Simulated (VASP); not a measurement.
# TiC (zincblende type) (F-43m) in VASP: further runs

Runs on TiC (zincblende type). Level: PBE. Tasks: single point, relaxation of cell and atoms.

Everything below comes from runs of VASP 6.6.1. Logs are shortened: lines on timing, memory, paths and dates and some standing lists are left out, and cuts for length are marked.

## Step 1: The cell of the first run

Symmetry: F-43m, No. 216, cubic system. Conventional cell: a = 4.728 Å, b = 4.728 Å, c = 4.728 Å, α = 90.00°, β = 90.00°, γ = 90.00°. Ti (site symmetry -43m) has 4 C at 2.05 Å within 2.7 Å. Within 2.7 Å of C (site symmetry -43m) lie 4 Ti at 2.05 Å.

## Step 2: Single point, PBE

INCAR

```
SYSTEM = TiC
  PREC = Accurate
  ENCUT = 520
  EDIFF = 1E-6
  ISMEAR = -1
  SIGMA = 0.05
  LREAL = .False.
  LASPH = .True.
  NELM = 60
  ALGO = Normal
  ISIF = 2
  LWAVE = .False.
  LCHARG = .False.
  GGA = PE
  NBANDS = 15
```

KPOINTS

```
Automatic mesh
0
Gamma
  15 15 15
  0 0 0
```

POSCAR

```
TiC
1.0
    0.0000000000      2.3641273733      2.3641273733
    2.3641273733      0.0000000000      2.3641273733
    2.3641273733      2.3641273733      0.0000000000
Ti C
1 1
Direct
    0.0000000000      0.0000000000      0.0000000000
    0.2500000000      0.2500000000      0.2500000000
```

Potentials or basis: VASP PAW PBE potentials, release 64 (Ti_sv, C).

The run is started by

```sh
> cat potpaw_PBE.64/Ti_sv/POTCAR potpaw_PBE.64/C/POTCAR > POTCAR
> mpirun -np 1 vasp_std > vasp.out
```

OUTCAR:

```text
SYSTEM = TiC
   PREC = Accurate
   ENCUT = 520
   EDIFF = 1E-6
   ISMEAR = -1
   LREAL = .False.
   LASPH = .True.
   NELM = 60
   ISIF = 2
   GGA = PE

 ion  position               nearest neighbor table
   1  0.000  0.000  0.000-   2 2.05   2 2.05   2 2.05   2 2.05
   2  0.250  0.250  0.250-   1 2.05   1 2.05   1 2.05   1 2.05

  LATTYP: Found a face centered cubic cell.
 ALAT       =     4.7282547466

  Lattice vectors:

 A1 = (   0.0000000000,   2.3641273733,   2.3641273733)
 A2 = (   2.3641273733,   0.0000000000,   2.3641273733)
 A3 = (   2.3641273733,   2.3641273733,   0.0000000000)

Analysis of symmetry for initial positions (statically):
=====================================================================
 Subroutine PRICEL returns:
 Original cell was already a primitive cell.

 Routine SETGRP: Setting up the symmetry group for a
 face centered cubic supercell.

 Subroutine GETGRP returns: Found 24 space group operations
 (whereof 24 operations were pure point group operations)
 out of a pool of 48 trial point group operations.

The static configuration has the point symmetry T_d .

Analysis of symmetry for dynamics (positions and initial velocities):
=====================================================================
 Subroutine PRICEL returns:
 Original cell was already a primitive cell.

 Routine SETGRP: Setting up the symmetry group for a
 face centered cubic supercell.

 Subroutine GETGRP returns: Found 24 space group operations
 (whereof 24 operations were pure point group operations)
 out of a pool of 48 trial point group operations.

The dynamic configuration has the point symmetry T_d .

 Subroutine INISYM returns: Found 24 space group operations
 (whereof 24 operations are pure point group operations),
 and found     1 'primitive' translations

----------------------------------------------------------------------------------------

                                     Primitive cell

  volume of cell :      26.4267

  direct lattice vectors                    reciprocal lattice vectors
     0.000000000  2.364127373  2.364127373    -0.211494527  0.211494527  0.211494527
     2.364127373  0.000000000  2.364127373     0.211494527 -0.211494527  0.211494527
     2.364127373  2.364127373  0.000000000     0.211494527  0.211494527 -0.211494527

  length of vectors
     3.343380994  3.343380994  3.343380994     0.366319266  0.366319266  0.366319266

  position of ions in fractional coordinates (direct lattice)
     0.000000000  0.000000000  0.000000000
     0.250000000  0.250000000  0.250000000

  ion indices of the primitive-cell ions
   primitive index   ion index
                 1           1
                 2           2

----------------------------------------------------------------------------------------

 KPOINTS: Automatic mesh

Automatic generation of k-mesh.
 Grid dimensions read from file:
 generate k-points for:   15   15   15

 Generating k-lattice:

  Cartesian coordinates                     Fractional coordinates (reciprocal lattice)
    -0.014099635  0.014099635  0.014099635     0.066666667  0.000000000  0.000000000
     0.014099635 -0.014099635  0.014099635     0.000000000  0.066666667  0.000000000
     0.014099635  0.014099635 -0.014099635     0.000000000  0.000000000  0.066666667

  Length of vectors
     0.024421284  0.024421284  0.024421284

  Shift w.r.t. Gamma in fractional coordinates (k-lattice)
     0.000000000  0.000000000  0.000000000

 Subroutine IBZKPT returns following result:
 ===========================================

 Found    120 irreducible k-points:

 Following reciprocal coordinates:
            Coordinates               Weight
  0.000000  0.000000  0.000000      1.000000
  0.066667  0.000000  0.000000      8.000000
  0.133333  0.000000  0.000000      8.000000
  0.200000  0.000000  0.000000      8.000000
  0.266667  0.000000  0.000000      8.000000
  0.333333  0.000000  0.000000      8.000000
[... 16 lines left out ...]
  0.133333  0.133333  0.000000      6.000000
  0.200000  0.133333  0.000000     24.000000
 [... further k-points ...]
   k-points           NKPTS =    120   k-points in BZ     NKDIM =    120   number of bands    NBANDS=     15
   number of dos      NEDOS =    301   number of ions     NIONS =      2
   total plane-waves  NPLWV =  21952
   dimension x,y,z NGX =    28 NGY =   28 NGZ =   28
   dimension x,y,z NGXF=    56 NGYF=   56 NGZF=   56
   ions per type =               1   1
   NGX,Y,Z   is equivalent  to a cutoff of  13.92, 13.92, 13.92 a.u.
   NGXF,Y,Z  is equivalent  to a cutoff of  27.85, 27.85, 27.85 a.u.
 SYSTEM =  TiC
   PREC   = accura    normal or accurate (medium, high low for compatibility)
   ISTART =      0    job   : 0-new  1-cont  2-samecut
   ICHARG =      2    charge: 1-file 2-atom 10-const
   ISPIN  =      1    spin polarized calculation?
   LNONCOLLINEAR =      F non collinear calculations
   LSORBIT =      F    spin-orbit coupling
   LASPH  =      T    aspherical Exc in radial PAW
   ENCUT  =  520.0 eV  38.22 Ry    6.18 a.u.   6.22  6.22  6.22*2*pi/ulx,y,z
   NELM   =     60;   NELMIN=  2; NELMDL= -5     # of ELM steps
   EDIFF  = 0.1E-05   stopping-criterion for ELM
   LREAL  =      F    real-space projection
   EDIFFG = 0.1E-04   stopping-criterion for IOM
   NSW    =      0    number of steps for IOM
   IBRION =     -1    ionic relax: 0-MD 1-quasi-New 2-CG
   NFREE  =      0    steps in history (QN), initial steepest desc. (CG)
   ISIF   =      2    stress and relaxation
   ISYM   =      2    0-nonsym 1-usesym 2-fastsym
   POTIM  = 0.5000    time-step for ionic-motion
   TEBEG  =    0.0;   TEEND  =   0.0 temperature during run
   PSTRESS=    0.0 pullay stress
   NELECT =      16.0000    total number of electrons
   NUPDOWN=      -1.0000    fix difference up-down
   EMIN   =  10.00;   EMAX   =-10.00  energy-range for DOS
   EFERMI =   0.00;   METHOD = LEGACY
   ISMEAR =    -1;   SIGMA  =   0.05  broadening in eV -4-tet -1-fermi 0-gaus
   EFERMI_NEDOS =   21; number of points for ismear=-14 and -15
   IALGO  =     38    algorithm
   IMIX   =      4    mixing-type and parameters
     AMIX     =   0.40;   BMIX     =  1.00
     AMIX_MAG =   1.60;   BMIX_MAG =  1.00
  volume/ion in A,a.u.               =      13.21        89.17
  Fermi-wavevector in a.u.,A,eV,Ry     =   1.384950  2.617175 26.097134  1.918085
  Thomas-Fermi vector in A             =   2.509406
   LORBIT       =      0    0 simple, 1 ext, 2 COOP (PROOUT), +10 PAW based schemes
   GGA     = PE    functional components
   LHFCALC =     F    Hartree Fock is set to
   AEXX    =    0.0000 exact exchange contribution
   IVDW    =     0    specifies the selected vdW correction
   LEPSILON=     F    determine dielectric tensor
   LRPA    =     F    only Hartree local field effects (RPA)
 non-spin polarized calculation
  energy-cutoff  :      520.00
  volume of cell :       26.43
 maximum number of plane-waves:       728
 NGX is ok and might be reduce to    28

 number of electron      16.0000002 magnetization

 Free energy of the ion-electron system (eV)
  ---------------------------------------------------
  ext. energy  EPLUGINS =         0.00000000
  ---------------------------------------------------
  free energy    TOTEN  =       -17.35951581 eV

  energy without entropy =      -17.35936861  energy(sigma->0) =      -17.35944221

 E-fermi :   6.0634     XC(G=0): -11.0641

 val. band max:        5.7639193850   @ k =  -0.2667   0.4667   0.2000
 cond. band min:       6.3335111119   @ k =  -0.2667   0.4667   0.2000
 fundamental gap:      0.5695917269
 Fermi energy:         6.0633854590

 k-point     1 :       0.0000    0.0000    0.0000
  band No.  band energies     occupation
      1     -50.3741      2.00000
      2     -26.5324      2.00000
      3     -26.5324      2.00000
      4     -26.5324      2.00000
      5      -4.4770      2.00000
      6       3.8854      2.00000
      7       3.8854      2.00000
      8       3.8854      2.00000
      9       8.1487      0.00000
     10       8.1487      0.00000
     11      11.6529      0.00000
     12      13.6808      0.00000
     13      13.6808      0.00000
     14      13.6808      0.00000
     15      21.0659      0.00000

 k-point     2 :       0.0667    0.0000    0.0000
  band No.  band energies     occupation
      1     -50.3731      2.00000
      2     -26.5421      2.00000
      3     -26.5338      2.00000
      4     -26.5338      2.00000
      5      -4.4113      2.00000
      6       3.8053      2.00000
      7       3.9170      2.00000
      8       3.9170      2.00000
      9       8.1234      0.00000
     10       8.1234      0.00000
     11      11.8131      0.00000
     12      13.5389      0.00000
     13      13.6487      0.00000
     14      13.6487      0.00000
     15      20.5143      0.00000

 k-point     3 :       0.1333    0.0000    0.0000
  band No.  band energies     occupation
      1     -50.3701      2.00000
      2     -26.5693      2.00000
      3     -26.5377      2.00000
      4     -26.5377      2.00000
      5      -4.2222      2.00000
      6       3.6005      2.00000
      7       4.0036      2.00000
      8       4.0036      2.00000
      9       8.0672      0.00000
     10       8.0673      0.00000
     11      12.1234      0.00000
     12      13.2713      0.00000
     13      13.5383      0.00000
     14      13.5383      0.00000
     15      19.4023      0.00000

 k-point     4 :       0.2000    0.0000    0.0000
  band No.  band energies     occupation
      1     -50.3657      2.00000
      2     -26.6093      2.00000
      3     -26.5435      2.00000
      4     -26.5435      2.00000
      5      -3.9353      2.00000
      6       3.3498      2.00000
      7       4.1219      2.00000
      8       4.1219      2.00000
      9       8.0298      0.00000
     10       8.0298      0.00000
     11      11.8710      0.00000
     12      13.3234      0.00000
     13      13.3234      0.00000
     14      13.5592      0.00000
     15      18.2929      0.00000
[... 307 lines left out ...]
 k-point    22 :      -0.0667    0.0667    0.0000
  band No.  band energies     occupation
      1     -50.3714      2.00000
      2     -26.5556      2.00000
      3     -26.5395      2.00000
      4     -26.5345      2.00000
      5      -4.3044      2.00000
      6       3.6817      2.00000
      7       3.9628      2.00000
      8       3.9758      2.00000
      9       8.0229      0.00000
     10       8.1501      0.00000
     11      12.0434      0.00000
     12      13.3474      0.00000
     13      13.4996      0.00000
     14      13.6616      0.00000
     15      20.0018      0.00000

 k-point    23 :       0.1333    0.1333    0.0000
  band No.  band energies     occupation
      1     -50.3687      2.00000
      2     -26.5688      2.00000
      3     -26.5458      2.00000
      4     -26.5458      2.00000
      5      -4.1373      2.00000
      6       3.4626      2.00000
      7       4.0837      2.00000
      8       4.0837      2.00000
      9       7.7639      0.00000
     10       8.2710      0.00000
     11      12.4639      0.00000
     12      13.1947      0.00000
     13      13.1947      0.00000
     14      13.4480      0.00000
     15      19.9775      0.00000

 k-point    24 :       0.2000    0.1333    0.0000
  band No.  band energies     occupation
      1     -50.3655      2.00000
      2     -26.5949      2.00000
      3     -26.5528      2.00000
      4     -26.5511      2.00000
      5      -3.9239      2.00000
      6       3.2682      2.00000
      7       4.1873      2.00000
      8       4.2015      2.00000
      9       7.6052      0.00000
     10       8.3182      0.00000
     11      12.4620      0.00000
     12      12.9136      0.00000
     13      13.0893      0.00000
     14      13.4646      0.00000
     15      19.2762      0.00000

 [... further k-points ...]

------------------------ aborting loop because EDIFF is reached ----------------------------------------

  FORCE on cell =-STRESS in cart. coord.  units (eV):
  Direction    XX          YY          ZZ          XY          YZ          ZX
  --------------------------------------------------------------------------------------
  -------------------------------------------------------------------------------------
  Total        0.0158298      0.0158298      0.0158298      0.0000000      0.0000000      0.0000000
  in kB        0.9597203      0.9597203      0.9597203      0.0000000      0.0000000      0.0000000
  external PRESSURE =       0.9597203 kB  Pullay stress =       0.0000000 kB

 VOLUME and BASIS-vectors are now :
 -----------------------------------------------------------------------------
  energy-cutoff  :      520.00
  volume of cell :       26.43
      direct lattice vectors                 reciprocal lattice vectors
     0.000000000  2.364127373  2.364127373    -0.211494527  0.211494527  0.211494527
     2.364127373  0.000000000  2.364127373     0.211494527 -0.211494527  0.211494527
     2.364127373  2.364127373  0.000000000     0.211494527  0.211494527 -0.211494527

 POSITION                                       TOTAL-FORCE (eV/Angst)
 -----------------------------------------------------------------------------------
      0.00000      0.00000      0.00000        -0.000000     -0.000000     -0.000000
      1.18206      1.18206      1.18206         0.000000      0.000000      0.000000
 -----------------------------------------------------------------------------------
    total drift:                                0.000001      0.000001      0.000001

  FREE ENERGIE OF THE ION-ELECTRON SYSTEM (eV)
  ---------------------------------------------------
  free  energy   TOTEN  =       -17.3595158098 eV

  energy  without entropy=      -17.3593686084  energy(sigma->0) =      -17.35944221
```

Wall time 48 s (1 thread of Intel Xeon Platinum 8259CL at 2.50GHz (Skylake/Cascade Lake), shared host); peak memory 0.19 GiB.

Results:

| Item | Value |
| --- | --- |
| Free energy | -17.3595 eV |
| Pressure | 0.1 GPa |
| Band gap on the k mesh | 0.57 eV |

Levels at points of the mesh, in eV from the valence-band top:
| k point | band 6 | band 7 | band 8 | band 9 | band 10 | band 11 |
| --- | --- | --- | --- | --- | --- | --- |
| (0.00, 0.00, 0.00) | -1.88 | -1.88 | -1.88 | 2.38 | 2.38 | 5.89 |

Caveat: an odd mesh through Γ misses points on the zone boundary, where band edges can lie.

## Step 3: Relaxation of cell and atoms, PBE

This run uses another cell than the first one, of 12.94 Å³/atom.

INCAR

```
PREC = Accurate
ENCUT = 600
EDIFF = 1E-6
ISMEAR = -1
SIGMA = 0.05
LREAL = False
LASPH = True
NELM = 100
ALGO = Normal
ISIF = 3
LWAVE = False
LCHARG = False
GGA = PE
IBRION = 2
NSW = 100
EDIFFG = -0.005
```

KPOINTS

```
regular mesh
0
Gamma
  15 15 15
```

POSCAR

```
TiC
1.0
    0.0000000000      2.3476622039      2.3476622039
    2.3476622039      0.0000000000      2.3476622039
    2.3476622039      2.3476622039      0.0000000000
Ti C
1 1
Direct
    0.0000000000      0.0000000000      0.0000000000
    0.2500000000      0.2500000000      0.2500000000
```

Potentials or basis: VASP PAW PBE potentials, release 64 (Ti_sv, C).

The run is started by

```sh
> cat potpaw_PBE.64/Ti_sv/POTCAR potpaw_PBE.64/C/POTCAR > POTCAR
> mpirun -np 1 vasp_std > vasp.out
```

It took 2.5 min on 1 thread of Intel Xeon Platinum 8259CL at 2.50GHz (Skylake/Cascade Lake), shared host; peak memory 0.2 GiB.

Results (log left out):

- Free energy: -17.3593 eV
- Relaxed volume: 13.22 Å³/atom
- Relaxed cell: a = 3.344 Å, b = 3.344 Å, c = 3.344 Å, α = 60.00°, β = 60.00°, γ = 60.00°
- Space group after relaxing (to 0.1 Å): F-43m (No. 216)
- Energy gained by relaxing: 3.1 meV/atom
- Ionic steps: 3
- Pressure after relaxing: 0.0 GPa
- Band gap on the k mesh: 0.57 eV

The path:
```csv
step,energy change (eV),largest force (eV/Å),pressure (GPa),volume (Å³)
1,0.0000,0.0000,3.66,25.88
2,-0.0003,0.0000,-3.29,27.00
3,-0.0062,0.0000,-0.03,26.44
```

Final structure:
```
Ti C
1.0
     0.00000    2.36442    2.36442
     2.36442    0.00000    2.36442
     2.36442    2.36442    0.00000
Ti C
1 1
Direct
  0.00000 0.00000 0.00000
  0.25000 0.25000 0.25000
```

Levels at points of the mesh, in eV from the valence-band top:
```
           k point  band 6  band 7  band 8  band 9  band 10  band 11
(0.00, 0.00, 0.00)   -1.88   -1.88   -1.88    2.38     2.38     5.89
```

Caveat: an odd mesh through Γ misses points on the zone boundary, where band edges can lie.
